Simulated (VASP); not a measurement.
# MgS in VASP: a series of runs, part 2 of 2

VASP 6.6.1. The steps go on from the part before.

### 4 Relaxation of cell and atoms, PBEsol

This run uses another cell than the first one, of 17.61 Å³/atom.

INCAR

```
  ALGO = Normal
  EDIFF = 1E-7
  EDIFFG = -0.002
  ENCUT = 600
  GGA = PS
  GGA_COMPAT = F
  IBRION = 2
  ISIF = 3
  ISMEAR = 1
  LASPH = T
  LCHARG = F
  LREAL = F
  LWAVE = F
  NELM = 120
  NELMIN = 4
  NSW = 100
  PREC = Accurate
  SIGMA = 0.025
```

KPOINTS

```
k-points
0
Gamma
  8 8 8
```

POSCAR

```
MgS
1.0
    0.0000000000      2.6016500000      2.6016500000
    2.6016500000      0.0000000000      2.6016500000
    2.6016500000      2.6016500000      0.0000000000
Mg S
1 1
Direct
    0.0000000000      0.0000000000      0.0000000000
    0.5000000000      0.5000000000      0.5000000000
```

Potentials or basis: VASP PAW PBE potentials, release 64 (Mg, S).

Launch:

```console
$ cat potpaw_PBE.64/Mg/POTCAR potpaw_PBE.64/S/POTCAR > POTCAR
$ mpirun -np 1 vasp_std > vasp.out
```

OUTCAR:

```text
EDIFF = 1E-7
   EDIFFG = -0.002
   ENCUT = 600
   GGA = PS
   IBRION = 2
   ISIF = 3
   ISMEAR = 1
   LASPH = T
   LREAL = F
   NELM = 120
   NELMIN = 4
   NSW = 100
   PREC = Accurate

 ion  position               nearest neighbor table
   1  0.000  0.000  0.000-   2 2.60   2 2.60   2 2.60   2 2.60   2 2.60   2 2.60
   2  0.500  0.500  0.500-   1 2.60   1 2.60   1 2.60   1 2.60   1 2.60   1 2.60

  LATTYP: Found a face centered cubic cell.
 ALAT       =     5.2033000000

  Lattice vectors:

 A1 = (   0.0000000000,   2.6016500000,   2.6016500000)
 A2 = (   2.6016500000,   0.0000000000,   2.6016500000)
 A3 = (   2.6016500000,   2.6016500000,   0.0000000000)

Analysis of symmetry for initial positions (statically):
=====================================================================
 Subroutine PRICEL returns:
 Original cell was already a primitive cell.

 Routine SETGRP: Setting up the symmetry group for a
 face centered cubic supercell.

 Subroutine GETGRP returns: Found 48 space group operations
 (whereof 48 operations were pure point group operations)
 out of a pool of 48 trial point group operations.

The static configuration has the point symmetry O_h .

Analysis of symmetry for dynamics (positions and initial velocities):
=====================================================================
 Subroutine PRICEL returns:
 Original cell was already a primitive cell.

 Routine SETGRP: Setting up the symmetry group for a
 face centered cubic supercell.

 Subroutine GETGRP returns: Found 48 space group operations
 (whereof 48 operations were pure point group operations)
 out of a pool of 48 trial point group operations.

The dynamic configuration has the point symmetry O_h .

 Subroutine INISYM returns: Found 48 space group operations
 (whereof 48 operations are pure point group operations),
 and found     1 'primitive' translations

----------------------------------------------------------------------------------------

                                     Primitive cell

  volume of cell :      35.2190

  direct lattice vectors                    reciprocal lattice vectors
     0.000000000  2.601650000  2.601650000    -0.192185728  0.192185728  0.192185728
     2.601650000  0.000000000  2.601650000     0.192185728 -0.192185728  0.192185728
     2.601650000  2.601650000  0.000000000     0.192185728  0.192185728 -0.192185728

  length of vectors
     3.679288715  3.679288715  3.679288715     0.332875446  0.332875446  0.332875446

  position of ions in fractional coordinates (direct lattice)
     0.000000000  0.000000000  0.000000000
     0.500000000  0.500000000  0.500000000

  ion indices of the primitive-cell ions
   primitive index   ion index
                 1           1
                 2           2

----------------------------------------------------------------------------------------

 KPOINTS: k-points

Automatic generation of k-mesh.
 Grid dimensions read from file:
 generate k-points for:    8    8    8

 Generating k-lattice:

  Cartesian coordinates                     Fractional coordinates (reciprocal lattice)
    -0.024023216  0.024023216  0.024023216     0.125000000  0.000000000  0.000000000
     0.024023216 -0.024023216  0.024023216     0.000000000  0.125000000  0.000000000
     0.024023216  0.024023216 -0.024023216     0.000000000  0.000000000  0.125000000
[... 47 lines left out ...]
 SYSTEM =  unknown system
   PREC   = accura    normal or accurate (medium, high low for compatibility)
   ISTART =      0    job   : 0-new  1-cont  2-samecut
   ICHARG =      2    charge: 1-file 2-atom 10-const
   ISPIN  =      1    spin polarized calculation?
   LNONCOLLINEAR =      F non collinear calculations
   LSORBIT =      F    spin-orbit coupling
   LASPH  =      T    aspherical Exc in radial PAW
   ENCUT  =  600.0 eV  44.10 Ry    6.64 a.u.   7.35  7.35  7.35*2*pi/ulx,y,z
   NELM   =    120;   NELMIN=  4; NELMDL= -5     # of ELM steps
   EDIFF  = 0.1E-06   stopping-criterion for ELM
   LREAL  =      F    real-space projection
   EDIFFG = -.2E-02   stopping-criterion for IOM
   NSW    =    100    number of steps for IOM
   IBRION =      2    ionic relax: 0-MD 1-quasi-New 2-CG
   NFREE  =      1    steps in history (QN), initial steepest desc. (CG)
   ISIF   =      3    stress and relaxation
   ISYM   =      2    0-nonsym 1-usesym 2-fastsym
   POTIM  = 0.5000    time-step for ionic-motion
   TEBEG  =    0.0;   TEEND  =   0.0 temperature during run
   PSTRESS=    0.0 pullay stress
   NELECT =       8.0000    total number of electrons
   NUPDOWN=      -1.0000    fix difference up-down
   EMIN   =  10.00;   EMAX   =-10.00  energy-range for DOS
   EFERMI =   0.00;   METHOD = LEGACY
   ISMEAR =     1;   SIGMA  =   0.03  broadening in eV -4-tet -1-fermi 0-gaus
   EFERMI_NEDOS =   21; number of points for ismear=-14 and -15
   IALGO  =     38    algorithm
   IMIX   =      4    mixing-type and parameters
     AMIX     =   0.40;   BMIX     =  1.00
     AMIX_MAG =   1.60;   BMIX_MAG =  1.00
  volume/ion in A,a.u.               =      17.61       118.83
  Fermi-wavevector in a.u.,A,eV,Ry     =   0.998878  1.887606 13.575323  0.997758
  Thomas-Fermi vector in A             =   2.131131
   LORBIT       =      0    0 simple, 1 ext, 2 COOP (PROOUT), +10 PAW based schemes
   GGA     = PS    functional components
   LHFCALC =     F    Hartree Fock is set to
   AEXX    =    0.0000 exact exchange contribution
   IVDW    =     0    specifies the selected vdW correction
   LEPSILON=     F    determine dielectric tensor
   LRPA    =     F    only Hartree local field effects (RPA)
 conjugate gradient relaxation of ions
 non-spin polarized calculation
 Methfessel and Paxton  Order N= 1 SIGMA  =   0.03
  energy-cutoff  :      600.00
  volume of cell :       35.22
 maximum number of plane-waves:      1211
 NGX is ok and might be reduce to    30

--------------------------------------- Ionic step        1  -------------------------------------------

 number of electron       7.9999999 magnetization

 Free energy of the ion-electron system (eV)
  ---------------------------------------------------
  ext. energy  EPLUGINS =         0.00000000
  ---------------------------------------------------
  free energy    TOTEN  =        -9.07378039 eV

  energy without entropy =       -9.07378889  energy(sigma->0) =       -9.07378322

------------------------ aborting loop because EDIFF is reached ----------------------------------------

  FORCE on cell =-STRESS in cart. coord.  units (eV):
  Direction    XX          YY          ZZ          XY          YZ          ZX
  --------------------------------------------------------------------------------------
  -------------------------------------------------------------------------------------
  Total       -0.2439954     -0.2439954     -0.2439954      0.0000000      0.0000000      0.0000000
  in kB      -11.0998122    -11.0998122    -11.0998122      0.0000000      0.0000000      0.0000000
  external PRESSURE =     -11.0998122 kB  Pullay stress =       0.0000000 kB
[... 59 lines left out ...]
--------------------------------------- Ionic step        3  -------------------------------------------

 number of electron       8.0000000 magnetization

 Free energy of the ion-electron system (eV)
  ---------------------------------------------------
  ext. energy  EPLUGINS =         0.00000000
  ---------------------------------------------------
  free energy    TOTEN  =        -9.07555984 eV

  energy without entropy =       -9.07556833  energy(sigma->0) =       -9.07556267

 E-fermi :   3.8266     XC(G=0):  -9.8967

 val. band max:        3.8055536629   @ k =   0.0000   0.0000   0.0000
 cond. band min:       6.5397238357   @ k =   0.5000   0.5000   0.0000
 fundamental gap:      2.7341701728
 Fermi energy:         3.8266006074

 k-point     1 :       0.0000    0.0000    0.0000
  band No.  band energies     occupation
      1      -8.9615      2.00000
      2       3.8056      2.00000
      3       3.8056      2.00000
      4       3.8056      2.00000
      5       7.5129      0.00000
      6      11.6501      0.00000
      7      11.6501      0.00000
      8      11.6501      0.00000
[... 243 lines left out ...]
 k-point    24 :      -0.3750    0.2500    0.1250
  band No.  band energies     occupation
      1      -7.3926      2.00000
      2      -0.6319      2.00000
      3       1.5841      2.00000
      4       2.6094      2.00000
      5       9.3429      0.00000
      6       9.8251      0.00000
      7      12.1977      0.00000
      8      13.2068      0.00000

 [... further k-points ...]

------------------------ aborting loop because EDIFF is reached ----------------------------------------

  FORCE on cell =-STRESS in cart. coord.  units (eV):
  Direction    XX          YY          ZZ          XY          YZ          ZX
  --------------------------------------------------------------------------------------
  -------------------------------------------------------------------------------------
  Total        0.0003507      0.0003507      0.0003507      0.0000000      0.0000000     -0.0000000
  in kB        0.0161850      0.0161850      0.0161850      0.0000000      0.0000000     -0.0000000
  external PRESSURE =       0.0161850 kB  Pullay stress =       0.0000000 kB
[... 17 lines left out ...]
  FREE ENERGIE OF THE ION-ELECTRON SYSTEM (eV)
  ---------------------------------------------------
  free  energy   TOTEN  =        -9.0755598361 eV

  energy  without entropy=       -9.0755683291  energy(sigma->0) =       -9.07556267

 reached required accuracy - stopping structural energy minimisation
```

CONTCAR:

```text
MgS
   1.00000000000000
     0.0000000000000000    2.5891112575765973    2.5891112575765973
     2.5891112575765973    0.0000000000000000    2.5891112575765973
     2.5891112575765973    2.5891112575765973    0.0000000000000000
  Mg              S
     1     1
Direct
     0.0000000000000000    0.0000000000000000    0.0000000000000000
     0.5000000000000000    0.5000000000000000    0.5000000000000000

  0.00000000E+00  0.00000000E+00  0.00000000E+00
  0.00000000E+00  0.00000000E+00  0.00000000E+00
```

Wall time 37 s (1 thread of Intel Xeon 8481C, shared host); peak memory 0.18 GiB.

What came out:

```yaml
Free_energy: -9.0756 eV
Relaxed_volume: 17.36 Å³/atom
Relaxed_cell: a = 3.662 Å, b = 3.662 Å, c = 3.662 Å, α = 60.00°, β = 60.00°, γ = 60.00°
Space_group_after_relaxing_to_0.1_Å: Fm-3m (No. 225)
Energy_gained_by_relaxing: 0.9 meV/atom
Ionic_steps: 3
Pressure_after_relaxing: 0.0 GPa
Band_gap_on_the_k_mesh: 2.73 eV (least direct gap 3.71 eV)
```

The path:
```
step  energy change (eV)  largest force (eV/Å)  pressure (GPa)  volume (Å³)
   1              0.0000                0.0000           -1.11        35.22
   2             -0.0017                0.0000            0.26        34.60
   3             -0.0018                0.0000            0.00        34.71
```

Final structure:
```yaml
crystal:
  lattice:
    - [0.00000, 2.58911, 2.58911]
    - [2.58911, 0.00000, 2.58911]
    - [2.58911, 2.58911, 0.00000]
  atoms:
    - { symbol: Mg, position: [0.00000, 0.00000, 0.00000] }
    - { symbol: S, position: [0.50000, 0.50000, 0.50000] }
```

Levels at points of the mesh, in eV from the valence-band top:
```
           k point  band 1  band 2  band 3  band 4  band 5  band 6  band 7  band 8
(0.00, 0.00, 0.00)  -12.77    0.00    0.00    0.00    3.71    7.84    7.84    7.84
(0.50, 0.00, 0.00)  -11.40   -4.97   -0.62   -0.62    4.42    6.84    6.84   10.22
(0.50, 0.50, 0.00)  -11.01   -4.34   -1.74   -1.74    2.73    4.20   12.01   12.86
```

Caveat: the PAW data sets were made with another functional, which shifts forces and pressure a little.

### 5 Relaxation of the atoms, PBEsol (equal xy, yz and zx engineering shears of +0.5 %)

INCAR

```
SYSTEM = MgS
PREC = Accurate
ENCUT = 520
EDIFF = 1E-7
ISMEAR = 0
SIGMA = 0.01
LREAL = .False.
LASPH = .True.
NELM = 120
ALGO = Normal
ISIF = 2
LWAVE = .False.
LCHARG = .False.
GGA = PS
IBRION = 2
NSW = 50
EDIFFG = -0.002
GGA_COMPAT = .False.
NELMIN = 4
```

KPOINTS

```
Automatic mesh
0
Gamma
  8 8 8
  0 0 0
```

POSCAR

```
MgS
1.0
    0.0129548051      2.5974384208      2.5974384208
    2.5974384208      0.0129548051      2.5974384208
    2.5974384208      2.5974384208      0.0129548051
Mg S
1 1
Direct
    0.0000000000      0.0000000000      0.0000000000
    0.5000000000      0.5000000000      0.5000000000
```

Potentials or basis: VASP PAW PBE potentials, release 64 (Mg, S).

Launch:

```console
$ cat potpaw_PBE.64/Mg/POTCAR potpaw_PBE.64/S/POTCAR > POTCAR
$ mpirun -np 1 vasp_std > vasp.out
```

OUTCAR:

```text
SYSTEM = MgS
   PREC = Accurate
   ENCUT = 520
   EDIFF = 1E-7
   ISMEAR = 0
   LREAL = .False.
   LASPH = .True.
   NELM = 120
   ISIF = 2
   GGA = PS
   IBRION = 2
   NSW = 50
   EDIFFG = -0.002
   NELMIN = 4

 ion  position               nearest neighbor table
   1  0.000  0.000  0.000-   2 2.59   2 2.59   2 2.59   2 2.59   2 2.59   2 2.59
   2  0.500  0.500  0.500-   1 2.59   1 2.59   1 2.59   1 2.59   1 2.59   1 2.59

  LATTYP: Found a trigonal (rhomboedric) cell.
 ALAT       =     3.6733554860
 COS(alpha) =     0.5049812504

  Lattice vectors:

 A1 = (   0.0129548051,   2.5974384208,   2.5974384208)
 A2 = (   2.5974384208,   0.0129548051,   2.5974384208)
 A3 = (   2.5974384208,   2.5974384208,   0.0129548051)

Analysis of symmetry for initial positions (statically):
=====================================================================
 Subroutine PRICEL returns:
 Original cell was already a primitive cell.

 Routine SETGRP: Setting up the symmetry group for a
 trigonal (rhombohedral) supercell.

 Subroutine GETGRP returns: Found 12 space group operations
 (whereof 12 operations were pure point group operations)
 out of a pool of 12 trial point group operations.

The static configuration has the point symmetry D_3d.

Analysis of symmetry for dynamics (positions and initial velocities):
=====================================================================
 Subroutine PRICEL returns:
 Original cell was already a primitive cell.

 Routine SETGRP: Setting up the symmetry group for a
 trigonal (rhombohedral) supercell.

 Subroutine GETGRP returns: Found 12 space group operations
 (whereof 12 operations were pure point group operations)
 out of a pool of 12 trial point group operations.

The dynamic configuration has the point symmetry D_3d.

[... 119 lines left out ...]
  volume/ion in A,a.u.               =      17.39       117.37
  Fermi-wavevector in a.u.,A,eV,Ry     =   1.003006  1.895406 13.687734  1.006020
  Thomas-Fermi vector in A             =   2.135529
   LORBIT       =      0    0 simple, 1 ext, 2 COOP (PROOUT), +10 PAW based schemes
   GGA     = PS    functional components
   LHFCALC =     F    Hartree Fock is set to
   AEXX    =    0.0000 exact exchange contribution
   IVDW    =     0    specifies the selected vdW correction
   LEPSILON=     F    determine dielectric tensor
   LRPA    =     F    only Hartree local field effects (RPA)
 conjugate gradient relaxation of ions
 non-spin polarized calculation
 Gauss-broadening in eV      SIGMA  =   0.01
  energy-cutoff  :      520.00
  volume of cell :       34.79
 maximum number of plane-waves:       950
   NGX = 13   NGY = 13   NGZ = 13

 number of electron       7.9999999 magnetization

 Free energy of the ion-electron system (eV)
  ---------------------------------------------------
  ext. energy  EPLUGINS =         0.00000000
  ---------------------------------------------------
  free energy    TOTEN  =        -9.07460330 eV

  energy without entropy =       -9.07460330  energy(sigma->0) =       -9.07460330

 E-fermi :   3.9364     XC(G=0):  -9.8879

 val. band max:        3.8098872818   @ k =   0.0000   0.0000   0.0000
 cond. band min:       6.5153573060   @ k =   0.5000   0.5000  -0.0000
 fundamental gap:      2.7054700242
 Fermi energy:         3.9363960475

 k-point     1 :       0.0000    0.0000    0.0000
  band No.  band energies     occupation
      1      -8.9682      2.00000
      2       3.7401      2.00000
      3       3.8099      2.00000
      4       3.8099      2.00000
      5       7.4756      0.00000
      6      11.5492      0.00000
      7      11.6758      0.00000
      8      11.6758      0.00000
[... 243 lines left out ...]
 k-point    24 :       0.3750    0.1250    0.1250
  band No.  band energies     occupation
      1      -8.1065      2.00000
      2       0.3973      2.00000
      3       2.5012      2.00000
      4       3.4555      2.00000
      5       9.3680      0.00000
      6      10.8674      0.00000
      7      11.4104      0.00000
      8      11.9463      0.00000

 [... further k-points ...]

------------------------ aborting loop because EDIFF is reached ----------------------------------------

  FORCE on cell =-STRESS in cart. coord.  units (eV):
  Direction    XX          YY          ZZ          XY          YZ          ZX
  --------------------------------------------------------------------------------------
  -------------------------------------------------------------------------------------
  Total       -0.0412011     -0.0412011     -0.0412011     -0.0592989     -0.0592989     -0.0592989
  in kB       -1.8976465     -1.8976465     -1.8976465     -2.7311940     -2.7311940     -2.7311940
  external PRESSURE =      -1.8976465 kB  Pullay stress =       0.0000000 kB

 VOLUME and BASIS-vectors are now :
 -----------------------------------------------------------------------------
  energy-cutoff  :      520.00
  volume of cell :       34.79
      direct lattice vectors                 reciprocal lattice vectors
     0.012954805  2.597438421  2.597438421    -0.193943493  0.192980995  0.192980995
     2.597438421  0.012954805  2.597438421     0.192980995 -0.193943493  0.192980995
     2.597438421  2.597438421  0.012954805     0.192980995  0.192980995 -0.193943493

 POSITION                                       TOTAL-FORCE (eV/Angst)
 -----------------------------------------------------------------------------------
      0.00000      0.00000      0.00000        -0.000000      0.000000     -0.000000
      2.60392      2.60392      2.60392         0.000000     -0.000000      0.000000
 -----------------------------------------------------------------------------------
    total drift:                                0.000000      0.000000      0.000000

  FREE ENERGIE OF THE ION-ELECTRON SYSTEM (eV)
  ---------------------------------------------------
  free  energy   TOTEN  =        -9.0746033003 eV

  energy  without entropy=       -9.0746033003  energy(sigma->0) =       -9.07460330

 reached required accuracy - stopping structural energy minimisation
```

CONTCAR:

```text
MgS
   1.00000000000000
     0.0129548051000000    2.5974384208000001    2.5974384208000001
     2.5974384208000001    0.0129548051000000    2.5974384208000001
     2.5974384208000001    2.5974384208000001    0.0129548051000000
  Mg              S
     1     1
Direct
     0.0000000000000000    0.0000000000000000    0.0000000000000000
     0.5000000000000000    0.5000000000000000    0.5000000000000000

  0.00000000E+00  0.00000000E+00  0.00000000E+00
  0.00000000E+00  0.00000000E+00  0.00000000E+00
```

Wall time 12 s (1 thread of Intel Xeon 8481C, shared host); peak memory 0.17 GiB.

Results:

| Quantity | Value |
| --- | --- |
| Free energy | -9.0746 eV |
| Pressure after relaxing | -0.2 GPa |
| Band gap on the k mesh | 2.71 eV (least direct gap 3.67 eV) |

Stress tensor (GPa, compression positive):
```
-0.19 -0.27 -0.27
-0.27 -0.19 -0.27
-0.27 -0.27 -0.19
```

Final structure:
```
Mg S
1.0
     0.01295    2.59744    2.59744
     2.59744    0.01295    2.59744
     2.59744    2.59744    0.01295
Mg S
1 1
Direct
  0.00000 0.00000 0.00000
  0.50000 0.50000 0.50000
```

Caveat: the cell differs from its parent crystal (equal xy, yz and zx engineering shears of +0.5 %); the PAW data sets were made with another functional, which shifts forces and pressure a little. A k mesh can miss the band edges.

### 6 Summary

```csv
task,cell,cutoff (eV),smearing,gap on the mesh (eV),pressure (GPa)
relaxation of the atoms,"atoms relaxed from a = 3.655 Å, angles 60.3°, 2 atoms",520,gaussian 0.01 eV,2.68,-0.2
relaxation of the atoms,"atoms relaxed from a = 3.673 Å, angles 59.7°, 2 atoms",520,gaussian 0.01 eV,2.71,-0.2
relaxation of cell and atoms,"relaxed from a = 3.679 Å, angles 60.0°, 2 atoms",600,methfessel-paxton 0.025 eV,2.73,0.0
```

Alike in all rows: level PBEsol; potentials or basis VASP PAW PBE potentials, release 64 (Mg, S); no spin polarisation; k mesh 8 × 8 × 8.

Caveats: the PAW data sets were made with another functional, which shifts forces and pressure a little.

Total energies depend on the potentials used, so only differences within one code and one set of settings carry meaning.
